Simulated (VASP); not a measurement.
# ZrS2 in VASP: single point with PBE+D3(BJ)

Aim: the single point of ZrS2 with PBE+D3(BJ).

Everything below comes from runs of VASP 6.6.1. Logs are shortened: lines on timing, memory, paths and dates and some standing lists are left out, and cuts for length are marked.

## Step 1: The cell of the first run

The cell holds a slab with vacuum, 3 atoms: a = 3.633 Å, b = 3.633 Å, c = 23.980 Å, α = 90.00°, β = 90.00°, γ = 120.00°.

## Step 2: Single point, PBE+D3(BJ)

INCAR

```
  PREC = Accurate
  ENCUT = 400
  EDIFF = 1E-6
  ISMEAR = 0
  SIGMA = 0.04
  LREAL = False
  LASPH = True
  NELM = 120
  ALGO = Normal
  ISIF = 2
  LWAVE = False
  LCHARG = False
  LDIPOL = True
  IDIPOL = 3
  DIPOL = 0.5 0.5 0.631
  GGA = PE
  IVDW = 12
  NBANDS = 19
  GGA_COMPAT = False
  NELMDL = -8
```

KPOINTS

```
Automatic mesh
0
Gamma
  12 12 1
```

POSCAR

```
ZrS2
1.0
    3.6331512027      0.0000000000      0.0000000000
   -1.8165756014      3.1464012374      0.0000000000
    0.0000000000      0.0000000000     23.9800000000
S Zr
2 1
Direct
    0.6666666667      0.3333333333      0.5700781307
    0.3333333333      0.6666666667      0.6921613216
    0.0000000000      0.0000000000      0.6310177790
```

Potentials or basis: VASP PAW PBE potentials, release 64 (S, Zr_sv).

Run with:

```
$ cat potpaw_PBE.64/S/POTCAR potpaw_PBE.64/Zr_sv/POTCAR > POTCAR
$ mpirun -np 1 vasp_std > vasp.out
```

OUTCAR:

```text
PREC = Accurate
   ENCUT = 400
   EDIFF = 1E-6
   ISMEAR = 0
   LREAL = False
   LASPH = True
   NELM = 120
   ISIF = 2
   GGA = PE
   IVDW = 12
   NELMDL = -8
 IVDW          = 12

 ion  position               nearest neighbor table
   1  0.667  0.333  0.570-   3 2.56   3 2.56   3 2.56
   2  0.333  0.667  0.692-   3 2.56   3 2.56   3 2.56
   3  0.000  0.000  0.631-   1 2.56   1 2.56   1 2.56   2 2.56   2 2.56   2 2.56

  LATTYP: Found a hexagonal cell.
 ALAT       =     3.6331512027
 C/A-ratio  =     6.6003308594

  Lattice vectors:

 A1 = (   3.6331512027,   0.0000000000,   0.0000000000)
 A2 = (  -1.8165756014,   3.1464012374,   0.0000000000)
 A3 = (   0.0000000000,   0.0000000000,  23.9800000000)

Analysis of symmetry for initial positions (statically):
=====================================================================
 Subroutine PRICEL returns:
 Original cell was already a primitive cell.

 Routine SETGRP: Setting up the symmetry group for a
 hexagonal supercell.

 Subroutine GETGRP returns: Found  6 space group operations
 (whereof  6 operations were pure point group operations)
 out of a pool of 24 trial point group operations.

The static configuration has the point symmetry C_3v.

Analysis of symmetry for dynamics (positions and initial velocities):
=====================================================================
 Subroutine PRICEL returns:
 Original cell was already a primitive cell.

 Routine SETGRP: Setting up the symmetry group for a
 hexagonal supercell.

 Subroutine GETGRP returns: Found  6 space group operations
 (whereof  6 operations were pure point group operations)
 out of a pool of 24 trial point group operations.

The dynamic configuration has the point symmetry C_3v.

 Subroutine INISYM returns: Found  6 space group operations
 (whereof  6 operations are pure point group operations),
 and found     1 'primitive' translations

----------------------------------------------------------------------------------------

                                     Primitive cell

  volume of cell :     274.1238

  direct lattice vectors                    reciprocal lattice vectors
     3.633151203  0.000000000  0.000000000     0.275243155  0.158911710  0.000000000
    -1.816575601  3.146401237  0.000000000     0.000000000  0.317823419  0.000000000
     0.000000000  0.000000000 23.980000000     0.000000000  0.000000000  0.041701418

  length of vectors
     3.633151203  3.633151203 23.980000000     0.317823419  0.317823419  0.041701418

  position of ions in fractional coordinates (direct lattice)
     0.666666667  0.333333333  0.570078131
     0.333333333  0.666666667  0.692161322
     0.000000000  0.000000000  0.631017779

  ion indices of the primitive-cell ions
   primitive index   ion index
                 1           1
                 2           2
                 3           3

----------------------------------------------------------------------------------------

 KPOINTS: Automatic mesh

Automatic generation of k-mesh.
 Grid dimensions read from file:
 generate k-points for:   12   12    1

 Generating k-lattice:

  Cartesian coordinates                     Fractional coordinates (reciprocal lattice)
     0.022936930  0.013242642  0.000000000     0.083333333  0.000000000  0.000000000
     0.000000000  0.026485285  0.000000000     0.000000000  0.083333333  0.000000000
     0.000000000  0.000000000  0.041701418     0.000000000  0.000000000  1.000000000

  Length of vectors
     0.026485285  0.026485285  0.041701418

  Shift w.r.t. Gamma in fractional coordinates (k-lattice)
     0.000000000  0.000000000  0.000000000

 Subroutine IBZKPT returns following result:
 ===========================================

 Found     19 irreducible k-points:

 Following reciprocal coordinates:
            Coordinates               Weight
  0.000000  0.000000  0.000000      1.000000
  0.083333 -0.000000  0.000000      6.000000
  0.166667 -0.000000  0.000000      6.000000
  0.250000 -0.000000  0.000000      6.000000
  0.333333 -0.000000  0.000000      6.000000
  0.416667 -0.000000  0.000000      6.000000
[... 11 lines left out ...]
  0.333333  0.250000  0.000000     12.000000
  0.333333  0.333333  0.000000      2.000000
   k-points           NKPTS =     19   k-points in BZ     NKDIM =     19   number of bands    NBANDS=     19
   number of dos      NEDOS =    301   number of ions     NIONS =      3
   total plane-waves  NPLWV =  92160
   dimension x,y,z NGX =    24 NGY =   24 NGZ =  160
   dimension x,y,z NGXF=    48 NGYF=   48 NGZF=  320
   ions per type =               2   1
   NGX,Y,Z   is equivalent  to a cutoff of  10.98, 10.98, 11.09 a.u.
   NGXF,Y,Z  is equivalent  to a cutoff of  21.96, 21.96, 22.18 a.u.
 SYSTEM =  unknown system
   PREC   = accura    normal or accurate (medium, high low for compatibility)
   ISTART =      0    job   : 0-new  1-cont  2-samecut
   ICHARG =      2    charge: 1-file 2-atom 10-const
   ISPIN  =      1    spin polarized calculation?
   LNONCOLLINEAR =      F non collinear calculations
   LSORBIT =      F    spin-orbit coupling
   LASPH  =      T    aspherical Exc in radial PAW
   ENCUT  =  400.0 eV  29.40 Ry    5.42 a.u.   5.92  5.92 39.11*2*pi/ulx,y,z
   NELM   =    120;   NELMIN=  2; NELMDL= -8     # of ELM steps
   EDIFF  = 0.1E-05   stopping-criterion for ELM
   LREAL  =      F    real-space projection
   EDIFFG = 0.1E-04   stopping-criterion for IOM
   NSW    =      0    number of steps for IOM
   IBRION =     -1    ionic relax: 0-MD 1-quasi-New 2-CG
   NFREE  =      0    steps in history (QN), initial steepest desc. (CG)
   ISIF   =      2    stress and relaxation
   ISYM   =      2    0-nonsym 1-usesym 2-fastsym
   POTIM  = 0.5000    time-step for ionic-motion
   TEBEG  =    0.0;   TEEND  =   0.0 temperature during run
   PSTRESS=    0.0 pullay stress
   NELECT =      24.0000    total number of electrons
   NUPDOWN=      -1.0000    fix difference up-down
   EMIN   =  10.00;   EMAX   =-10.00  energy-range for DOS
   EFERMI =   0.00;   METHOD = LEGACY
   ISMEAR =     0;   SIGMA  =   0.04  broadening in eV -4-tet -1-fermi 0-gaus
   EFERMI_NEDOS =   21; number of points for ismear=-14 and -15
   IALGO  =     38    algorithm
   IMIX   =      4    mixing-type and parameters
     AMIX     =   0.40;   BMIX     =  1.00
     AMIX_MAG =   1.60;   BMIX_MAG =  1.00
  volume/ion in A,a.u.               =      91.37       616.63
  Fermi-wavevector in a.u.,A,eV,Ry     =   0.726936  1.373710  7.189813  0.528436
  Thomas-Fermi vector in A             =   1.818034
   LORBIT       =      0    0 simple, 1 ext, 2 COOP (PROOUT), +10 PAW based schemes
   GGA     = PE    functional components
   LHFCALC =     F    Hartree Fock is set to
   AEXX    =    0.0000 exact exchange contribution
   IVDW    =    12    specifies the selected vdW correction
   LEPSILON=     F    determine dielectric tensor
   LRPA    =     F    only Hartree local field effects (RPA)
 non-spin polarized calculation
 Gauss-broadening in eV      SIGMA  =   0.04
  energy-cutoff  :      400.00
  volume of cell :      274.12
 maximum number of plane-waves:      5009
 NGX is ok and might be reduce to    24
   NGX = 11   NGY = 11   NGZ = 79

 dipolmoment           0.000000      0.000000     -0.000002 electrons x Angstroem

 number of electron      24.0000003 magnetization

 dipolmoment           0.000000      0.000000      0.000988 electrons x Angstroem

 Free energy of the ion-electron system (eV)
  ---------------------------------------------------
  ext. energy  EPLUGINS =         0.00000000
  ---------------------------------------------------
  free energy    TOTEN  =       -21.41915827 eV

  energy without entropy =      -21.41915827  energy(sigma->0) =      -21.41915827

 E-fermi :  -3.3180     XC(G=0):  -2.7782

 val. band max:       -3.6567850848   @ k =   0.0000   0.0000   0.0000
 cond. band min:      -2.5997622514   @ k =   0.5000  -0.0000   0.0000
 fundamental gap:      1.0570228335
 Fermi energy:        -3.3179944155

 k-point     1 :       0.0000    0.0000    0.0000
  band No.  band energies     occupation
      1     -52.5029      2.00000
      2     -30.5759      2.00000
      3     -30.4113      2.00000
      4     -30.4113      2.00000
      5     -16.1371      2.00000
      6     -14.9858      2.00000
[... 11 lines left out ...]
     18       1.8788      0.00000
     19       2.3273      0.00000

 k-point     2 :       0.0833   -0.0000    0.0000
  band No.  band energies     occupation
      1     -52.5015      2.00000
      2     -30.5717      2.00000
      3     -30.4311      2.00000
      4     -30.4156      2.00000
      5     -16.0638      2.00000
      6     -14.9954      2.00000
[... 11 lines left out ...]
     18       2.0828      0.00000
     19       2.4737      0.00000

 k-point     3 :       0.1667   -0.0000    0.0000
  band No.  band energies     occupation
      1     -52.4975      2.00000
      2     -30.5601      2.00000
      3     -30.4844      2.00000
      4     -30.4271      2.00000
      5     -15.8602      2.00000
      6     -15.0199      2.00000
[... 11 lines left out ...]
     18       2.5572      0.00000
     19       2.8497      0.00000

 k-point     4 :       0.2500   -0.0000    0.0000
  band No.  band energies     occupation
      1     -52.4921      2.00000
      2     -30.5589      2.00000
      3     -30.5415      2.00000
      4     -30.4427      2.00000
      5     -15.5804      2.00000
      6     -15.0401      2.00000
[... 11 lines left out ...]
     18       3.1021      0.00000
     19       3.3707      0.00000

 k-point     5 :       0.3333   -0.0000    0.0000
  band No.  band energies     occupation
      1     -52.4868      2.00000
      2     -30.6281      2.00000
      3     -30.5270      2.00000
      4     -30.4583      2.00000
      5     -15.3508      2.00000
      6     -14.9864      2.00000
[... 11 lines left out ...]
     18       3.2728      0.00000
     19       3.9590      0.00000

 k-point     6 :       0.4167   -0.0000    0.0000
  band No.  band energies     occupation
      1     -52.4828      2.00000
      2     -30.6790      2.00000
      3     -30.5152      2.00000
      4     -30.4697      2.00000
      5     -15.2895      2.00000
      6     -14.8192      2.00000
[... 11 lines left out ...]
     18       2.8907      0.00000
     19       3.6542      0.00000

 k-point     7 :       0.5000   -0.0000    0.0000
  band No.  band energies     occupation
      1     -52.4814      2.00000
      2     -30.6976      2.00000
      3     -30.5108      2.00000
      4     -30.4738      2.00000
      5     -15.2865      2.00000
      6     -14.7328      2.00000
[... 11 lines left out ...]
     18       2.8268      0.00000
     19       3.5479      0.00000

 k-point     8 :       0.0833    0.0833    0.0000
  band No.  band energies     occupation
      1     -52.4988      2.00000
      2     -30.5637      2.00000
      3     -30.4666      2.00000
      4     -30.4244      2.00000
      5     -15.9250      2.00000
      6     -15.0128      2.00000
[... 146 lines left out ...]
 k-point    15 :       0.3333    0.1667    0.0000
  band No.  band energies     occupation
      1     -52.4814      2.00000
      2     -30.6602      2.00000
      3     -30.5158      2.00000
      4     -30.5080      2.00000
      5     -15.1580      2.00000
      6     -14.8764      2.00000
[... 11 lines left out ...]
     18       3.8480      0.00000
     19       4.3247      0.00000

 k-point    16 :       0.4167    0.1667    0.0000
  band No.  band energies     occupation
      1     -52.4801      2.00000
      2     -30.6724      2.00000
      3     -30.5201      2.00000
      4     -30.5075      2.00000
      5     -15.1607      2.00000
      6     -14.7973      2.00000
[... 11 lines left out ...]
     18       3.7206      0.00000
     19       4.2673      0.00000

 k-point    17 :       0.2500    0.2500    0.0000
  band No.  band energies     occupation
      1     -52.4814      2.00000
      2     -30.6422      2.00000
      3     -30.5324      2.00000
      4     -30.5099      2.00000
      5     -15.0525      2.00000
      6     -14.9868      2.00000
[... 11 lines left out ...]
     18       4.4175      0.00000
     19       4.4940      0.00000

 k-point    18 :       0.3333    0.2500    0.0000
  band No.  band energies     occupation
      1     -52.4794      2.00000
      2     -30.6441      2.00000
      3     -30.5605      2.00000
      4     -30.5055      2.00000
      5     -15.0424      2.00000
      6     -14.8806      2.00000
[... 11 lines left out ...]
     18       4.5425      0.00000
     19       4.8182      0.00000

 k-point    19 :       0.3333    0.3333    0.0000
  band No.  band energies     occupation
      1     -52.4787      2.00000
      2     -30.6084      2.00000
      3     -30.6079      2.00000
      4     -30.5036      2.00000
      5     -14.9498      2.00000
      6     -14.9327      2.00000
[... 11 lines left out ...]
     18       4.9376      0.00000
     19       5.4441      0.00000

------------------------ aborting loop because EDIFF is reached ----------------------------------------

 vacuum level on the upper side and lower side of the slab       (xc-potential included)        -0.038        -0.035

 Edisp (eV)   -0.74310

 E8    (eV) :    -0.3371

  FORCE on cell =-STRESS in cart. coord.  units (eV):
  Direction    XX          YY          ZZ          XY          YZ          ZX
  --------------------------------------------------------------------------------------
  -------------------------------------------------------------------------------------
  Total       0.28380     0.28380     0.05118    -0.00000    -0.00000    -0.00000
  in kB       1.65871     1.65871     0.29914    -0.00000    -0.00000    -0.00000
  external pressure =        1.21 kB  Pullay stress =        0.00 kB

 VOLUME and BASIS-vectors are now :
 -----------------------------------------------------------------------------
  energy-cutoff  :      400.00
  volume of cell :      274.12
      direct lattice vectors                 reciprocal lattice vectors
     3.633151203  0.000000000  0.000000000     0.275243155  0.158911710  0.000000000
    -1.816575601  3.146401237  0.000000000     0.000000000  0.317823419  0.000000000
     0.000000000  0.000000000 23.980000000     0.000000000  0.000000000  0.041701418

 POSITION                                       TOTAL-FORCE (eV/Angst)
 -----------------------------------------------------------------------------------
      1.81658      1.04880     13.67047         0.000000      0.000000     -0.053714
     -0.00000      2.09760     16.59803        -0.000000     -0.000000      0.013364
      0.00000      0.00000     15.13181         0.000000      0.000000      0.040350
 -----------------------------------------------------------------------------------
    total drift:                               -0.000000      0.000000     -0.000135

  FREE ENERGIE OF THE ION-ELECTRON SYSTEM (eV)
  ---------------------------------------------------
  free  energy   TOTEN  =       -22.1622605140 eV

  energy  without entropy=      -22.1622605140  energy(sigma->0) =      -22.16226051

 vacuum level on the upper side and lower side of the slab         2.621         2.606
```

Run time: 2.3 min. Hardware: 1 thread of Intel Xeon (Emerald Rapids), shared host; peak memory 0.32 GiB.

Results:

- Free energy: -22.1623 eV
- Largest force: 0.054 eV/Å
- Band gap on the k mesh: 1.06 eV (least direct gap 1.68 eV)
- Dispersion energy per atom: -0.248 eV

Forces on the atoms (eV/Å):
```
S    0.000  0.000 -0.054
S    0.000  0.000  0.013
Zr   0.000  0.000  0.040
```
